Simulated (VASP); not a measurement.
Write the native input for VASP 6.6.1 that does the following.

* Task: relaxation of shape and atoms at fixed volume
* Functional: PBEsol
* Potentials or basis: VASP PAW PBE potentials, release 64 (Ac, As)
* Cutoff: 600 eV
* k mesh: 8 × 8 × 4
* Occupations: gaussian, width 0.05 eV
* Spin: no spin polarisation
* Dipole correction: no
* Further INCAR settings: ALGO = Normal; EDIFF = 1e-06; IBRION = 2; EDIFFG = -0.01; NSW = 60; ISIF = 4

The structure of AcAs lies in POSCAR:

```
AcAs
1.0
    4.4000849749      0.0000000000      0.0000000000
   -2.2000424875      3.8105853671      0.0000000000
    0.0000000000      0.0000000000      7.6960183172
Ac As
2 2
Direct
    0.3333333333      0.6666666667      0.2500000000
    0.6666666667      0.3333333333      0.7500000000
    0.0000000000      0.0000000000      0.0000000000
    0.0000000000      0.0000000000      0.5000000000
```

The input as run:

INCAR

```
SYSTEM = AcAs
PREC     = Accurate       ! precision mode
ENCUT    = 600            ! plane-wave cutoff, eV
EDIFF    = 1E-6           ! SCF threshold, eV
ISMEAR   = 0              ! smearing method
SIGMA    = 0.05           ! smearing width, eV
LREAL    = .FALSE.        ! projectors in reciprocal space
LASPH    = .TRUE.         ! aspherical terms in the spheres
NELM     = 100            ! most SCF steps
ALGO     = Normal         ! electronic algorithm
ISIF     = 4              ! what is computed and relaxed
LWAVE    = .FALSE.        ! write WAVECAR
LCHARG   = .FALSE.        ! write CHGCAR
GGA      = PS             ! functional
IBRION   = 2              ! ionic algorithm
NSW      = 60             ! ionic steps
EDIFFG   = -0.01          ! ionic threshold
```

KPOINTS

```
Automatic mesh
0
G
  8 8 4
  0 0 0
```

Potentials or basis: VASP PAW PBE potentials, release 64 (Ac, As).

The run is started by

```bash
$ cat potpaw_PBE.64/Ac/POTCAR potpaw_PBE.64/As/POTCAR > POTCAR
$ mpirun -np 1 vasp_std > vasp.out
```

Results of the run:

The energy gained by relaxing is 0.0 meV/atom and the ionic steps are 2. The pressure after relaxing is -1.1 GPa and the band gap on the k mesh is zero (bands 16 and 17 overlap by 0.35 eV).

Caveat: the PAW data sets were made with another functional, which shifts forces and pressure a little; spin-orbit coupling is left out, which moves the levels of the heavy elements.

It took 58 s on 1 thread of Intel(R) Xeon(R) 6975P-C (Granite Rapids), on a shared host, peak memory 0.35 GiB.
